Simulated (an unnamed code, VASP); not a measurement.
# Ca3Ni in VASP and in the unnamed code

```xyz
4
Lattice="4.8643 0.0000 0.0000 0.0000 4.8643 0.0000 0.0000 0.0000 4.8643" Properties=species:S:1:pos:R:3 pbc="T T T"
Ca    0.0000    2.4321    2.4321
Ca    2.4321    0.0000    2.4321
Ca    2.4321    2.4321    0.0000
Ni    0.0000    0.0000    0.0000
```

Alike in both runs: task relaxation of cell and atoms; functional PBE; k mesh 10 × 10 × 10; occupations gaussian, width 0.1 eV; no spin polarisation.

```csv
,VASP,unnamed code
version,VASP 6.6.1,unnamed code
potentials or method,"VASP PAW PBE potentials, release 64 (Ca_sv, Ni)","scalar-relativistic, plane waves, PAW"
plane-wave cutoff (eV),600,420
valence electrons in the cell,40,48
```

VASP gave:

* gap on the k mesh at the Fermi level, each at its own relaxed structure (eV): none
* relaxed volume (Å³/atom): 28.97
* relaxed length of the cell vector where the two differ most in proportion (Å): 4.875

Q: Estimate the unnamed code's values.

A: gap on the k mesh at the Fermi level, each at its own relaxed structure (eV): none; relaxed volume (Å³/atom): 28.77; relaxed length of the cell vector where the two differ most in proportion (Å): 4.864.

A gap of «none» marks a metal or a gap that the smearing closes. VASP's potentials hold 40 valence electrons a cell and the unnamed code's 48, so a difference there can come from the potentials and not from the codes.

Run times:

- unnamed code: 36 s of wall time on 1 thread of an Intel Xeon Platinum 8259CL (Skylake/Cascade Lake), started by `dft run input.yaml --threads 1 --pin off --max-ram 2560MiB --backend cpu --events-out ev --progress --plain --runs-dir out`.

Each time is that of a single run on a host shared with other jobs, which can slow it. The unnamed code's time covers its whole relaxation, of 2 steps. The unnamed code was a development build. These times show the scale of the cost.
